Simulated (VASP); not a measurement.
Input of a VASP 6.6.1 run:

File INCAR:

```
PREC = Accurate ; ENCUT = 500
EDIFF = 1E-6 ; ISMEAR = 0
SIGMA = 0.1 ; LREAL = F
LASPH = T ; NELM = 120
ALGO = Normal ; ISIF = 2
LWAVE = F ; LCHARG = F
GGA = PE ; NBANDS = 19
GGA_COMPAT = F
```

The input KPOINTS:

```
regular mesh
0
Gamma
  12 12 12
```

The input POSCAR:

```
B4Pd
1.0
   -2.3688917741      2.3688917741      2.3688917741
    2.3688917741     -2.3688917741      2.3688917741
    2.3688917741      2.3688917741     -2.3688917741
B Pd
4 1
Direct
    0.5000000000      0.5000000000      0.5000000000
    0.0000000000      0.0000000000      0.5000000000
    0.0000000000      0.5000000000      0.0000000000
    0.5000000000      0.0000000000      0.0000000000
    0.0000000000      0.0000000000      0.0000000000
```

Potentials or basis: VASP PAW PBE potentials, release 64 (B, Pd).

Run with:

```console
$ cat potpaw_PBE.64/B/POTCAR potpaw_PBE.64/Pd/POTCAR > POTCAR
$ mpirun -np 1 vasp_std > vasp.out
```

Question: Estimate the pressure.

Answer: 0.0 GPa.

Question: Predict the band gap on the k mesh.

Answer: Zero (bands 11 and 12 overlap by 3.94 eV).

Cost: the PBE single point behind this (5 atoms in its input) took 46 s on one MPI rank of Intel Xeon (Emerald Rapids). The host was shared with other jobs, which can slow a run.
